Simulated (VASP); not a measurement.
# Mn (P6_3/mmc) in VASP: further runs, part 2 of 2

VASP 6.6.1. The steps go on from the part before.

### 3 Single point, revPBE, collinear spin, ferrimagnetic start

This run uses another cell than the first one, of 10.99 Å³/atom.

Input file INCAR:

```
PREC = Accurate
ENCUT = 520
EDIFF = 1E-6
ISMEAR = -1
SIGMA = 0.05
LREAL = F
LASPH = T
NELM = 150
ALGO = Normal
ISIF = 2
LWAVE = F
LCHARG = F
ISPIN = 2
MAGMOM = 0.764 0.764 -0.681 -0.681
LORBIT = 11
LMAXMIX = 4
GGA = RE
NBANDS = 38
```

Input file KPOINTS:

```
regular mesh
0
Gamma
  19 19 5
```

Input file POSCAR:

```
Mn
1.0
    2.5010294913      0.0000000000      0.0000000000
   -1.2505147456      2.1659550751      0.0000000000
    0.0000000000      0.0000000000      8.1115419892
Mn
4
Direct
    1.0000000000      0.0000000000      1.0000000000
    1.0000000000      0.0000000000      0.5000000000
    0.3333333333      0.6666666667      0.2500000000
    0.6666666667      0.3333333333      0.7500000000
```

Potentials or basis: VASP PAW PBE potentials, release 64 (Mn_pv).

The run is started by

```
$ cat potpaw_PBE.64/Mn_pv/POTCAR > POTCAR
$ mpirun -np 1 vasp_std > vasp.out
```

OUTCAR:

```text
PREC = Accurate
   ENCUT = 520
   EDIFF = 1E-6
   ISMEAR = -1
   LREAL = F
   LASPH = T
   NELM = 150
   ISIF = 2
   ISPIN = 2
   LORBIT = 11
   GGA = RE

 ion  position               nearest neighbor table
   1  0.000  0.000  0.000-   3 2.49   4 2.49   3 2.49   4 2.49   4 2.49   3 2.49
   2  0.000  0.000  0.500-   3 2.49   4 2.49   3 2.49   4 2.49   4 2.49   3 2.49
   3  0.333  0.667  0.250-   1 2.49   2 2.49   1 2.49   2 2.49   1 2.49   2 2.49
   4  0.667  0.333  0.750-   1 2.49   2 2.49   1 2.49   2 2.49   1 2.49   2 2.49

  LATTYP: Found a hexagonal cell.
 ALAT       =     2.5010294913
 C/A-ratio  =     3.2432812238

  Lattice vectors:

 A1 = (   2.5010294913,   0.0000000000,   0.0000000000)
 A2 = (  -1.2505147456,   2.1659550751,   0.0000000000)
 A3 = (   0.0000000000,   0.0000000000,   8.1115419892)

Analysis of symmetry for initial positions (statically):
=====================================================================
 Subroutine PRICEL returns:
 Original cell was already a primitive cell.

 Routine SETGRP: Setting up the symmetry group for a
 hexagonal supercell.

 Subroutine GETGRP returns: Found 24 space group operations
 (whereof 12 operations were pure point group operations)
 out of a pool of 24 trial point group operations.

The static configuration has the point symmetry D_3d.
 The point group associated with its full space group is D_6h.

Analysis of symmetry for dynamics (positions and initial velocities):
=====================================================================
 Subroutine PRICEL returns:
 Original cell was already a primitive cell.

 Routine SETGRP: Setting up the symmetry group for a
 hexagonal supercell.

 Subroutine GETGRP returns: Found 24 space group operations
 (whereof 12 operations were pure point group operations)
 out of a pool of 24 trial point group operations.

The dynamic configuration has the point symmetry D_3d.
 The point group associated with its full space group is D_6h.

Analysis of structural, dynamic, and magnetic symmetry:
[... 165 lines left out ...]

 val. band max:       10.2470145339   @ k =   0.4737   0.0526   0.4000
 cond. band min:      10.2513185984   @ k =   0.3684   0.2632   0.2000
 fundamental gap:      0.0043040646
 Fermi energy:        10.2483428197

 spin component 1

 k-point     1 :       0.0000    0.0000    0.0000
  band No.  band energies     occupation
      1     -38.3253      1.00000
      2     -38.2112      1.00000
      3     -37.8496      1.00000
      4     -37.8496      1.00000
      5     -37.8468      1.00000
      6     -37.8468      1.00000
[... 973 lines left out ...]
     37      19.3747      0.00000
     38      21.2285      0.00000

 [... further k-points ...]

 spin component 2

 k-point     1 :       0.0000    0.0000    0.0000
  band No.  band energies     occupation
      1     -38.3318      1.00000
      2     -38.2269      1.00000
      3     -37.8057      1.00000
      4     -37.8057      1.00000
      5     -37.8031      1.00000
      6     -37.8031      1.00000
[... 973 lines left out ...]
     37      19.4234      0.00000
     38      21.2007      0.00000

 [... further k-points ...]

------------------------ aborting loop because EDIFF is reached ----------------------------------------

  FORCE on cell =-STRESS in cart. coord.  units (eV):
  Direction    XX          YY          ZZ          XY          YZ          ZX
  --------------------------------------------------------------------------------------
  -------------------------------------------------------------------------------------
  Total        0.2151483      0.2151483      0.1857508      0.0000000      0.0000000      0.0000000
  in kB        7.8447072      7.8447072      6.7728217      0.0000000      0.0000000      0.0000000
  external PRESSURE =       7.4874120 kB  Pullay stress =       0.0000000 kB

 VOLUME and BASIS-vectors are now :
 -----------------------------------------------------------------------------
  energy-cutoff  :      520.00
  volume of cell :       43.94
      direct lattice vectors                 reciprocal lattice vectors
     2.501029491  0.000000000  0.000000000     0.399835349  0.230845046  0.000000000
    -1.250514746  2.165955075  0.000000000     0.000000000  0.461690093  0.000000000
     0.000000000  0.000000000  8.111541989     0.000000000  0.000000000  0.123281122

 POSITION                                       TOTAL-FORCE (eV/Angst)
 -----------------------------------------------------------------------------------
      0.00000      0.00000      0.00000         0.000000      0.000000     -0.000000
      0.00000      0.00000      4.05577         0.000000      0.000000     -0.000000
     -0.00000      1.44397      2.02789         0.000000     -0.000000     -0.000000
      1.25051      0.72199      6.08366        -0.000000      0.000000      0.000000
 -----------------------------------------------------------------------------------
    total drift:                                0.000000     -0.000000      0.000000

  FREE ENERGIE OF THE ION-ELECTRON SYSTEM (eV)
  ---------------------------------------------------
  free  energy   TOTEN  =       -34.0937623826 eV

  energy  without entropy=      -34.0550530968  energy(sigma->0) =      -34.07440774

 total charge

# of ion       s       p       d       tot
------------------------------------------
    1        0.418   6.384   5.139  11.941
    2        0.418   6.384   5.139  11.941
    3        0.418   6.385   5.130  11.933
    4        0.418   6.385   5.130  11.933
--------------------------------------------------
tot          1.673  25.538  20.537  47.747

 magnetization (x)

# of ion       s       p       d       tot
------------------------------------------
    1        0.007   0.010   0.850   0.867
    2        0.007   0.010   0.850   0.867
    3       -0.006  -0.013  -0.766  -0.784
    4       -0.006  -0.013  -0.766  -0.784
--------------------------------------------------
tot          0.002  -0.005   0.168   0.164
```

Wall time 4.6 min (1 thread of Intel Xeon 6975P-C (Granite Rapids), shared host); peak memory 0.36 GiB.

Results:

```yaml
Free_energy: -34.0938 eV
Pressure: 0.7 GPa
Net_moment: 0.17 μB per cell
Site_moments: Mn +0.87, -0.78 (each value once) μB
Valence_electrons_inside_the_program's_atomic_spheres: Mn 11.94, 11.93 (each value once)
```

Caveat: the PAW data sets were made with another functional, which shifts forces and pressure a little.
